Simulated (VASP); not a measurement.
Input of a VASP 6.6.1 run:

INCAR

```
PREC = Accurate ; ENCUT = 400
EDIFF = 1E-6 ; ISMEAR = -1
SIGMA = 0.1 ; LREAL = False
LASPH = True ; NELM = 120
ALGO = Normal ; ISIF = 2
LWAVE = False ; LCHARG = False
LDIPOL = True ; IDIPOL = 3
DIPOL = 0.5 0.5 0.500 ; GGA = PS
NBANDS = 21 ; GGA_COMPAT = False
NELMDL = -8
```

KPOINTS

```
regular mesh
0
Gamma
  4 4 1
```

File POSCAR:

```
AlAs
1.0
    3.7454823945      0.0000000000      0.0000000000
    0.0000000000      3.7454823945      0.0000000000
    0.0000000000      0.0000000000     13.2969120000
Al As
3 3
Direct
    0.5000000000      0.5000000000      0.3008217246
    0.0000000000      0.0000000000      0.5000000000
    0.5000000000      0.5000000000      0.6991782754
    0.0000000000      0.0000000000      0.3008217246
    0.5000000000      0.5000000000      0.5000000000
    0.0000000000      0.0000000000      0.6991782754
```

Potentials or basis: VASP PAW PBE potentials, release 64 (Al, As).

The run is started by

```console
$ cat potpaw_PBE.64/Al/POTCAR potpaw_PBE.64/As/POTCAR > POTCAR
$ mpirun -np 1 vasp_std > vasp.out
```

Problem. What does it give for the band gap on the k mesh?

Solution. Zero (bands 12 and 13 overlap by 1.40 eV).

Problem. Estimate the largest force.

Solution. 0.726 eV/Å.

Forces in eV/Å, atoms in the order of the input:
```
Al   0.000  0.000  0.726
Al   0.000  0.000  0.000
Al   0.000  0.000 -0.726
As   0.000  0.000 -0.109
As   0.000  0.000  0.000
As   0.000  0.000  0.109
```

Caveat: the k points lie up to 0.42 Å⁻¹ apart, too coarse for converged energies and pressures of a metal; the PAW data sets were made with another functional, which shifts forces and pressure a little.

The PBEsol single point behind this (6 atoms in its input) took 30 s of wall time on one MPI rank of Intel Xeon Platinum 8259CL (Skylake/Cascade Lake). The host was shared, so the time is rough.
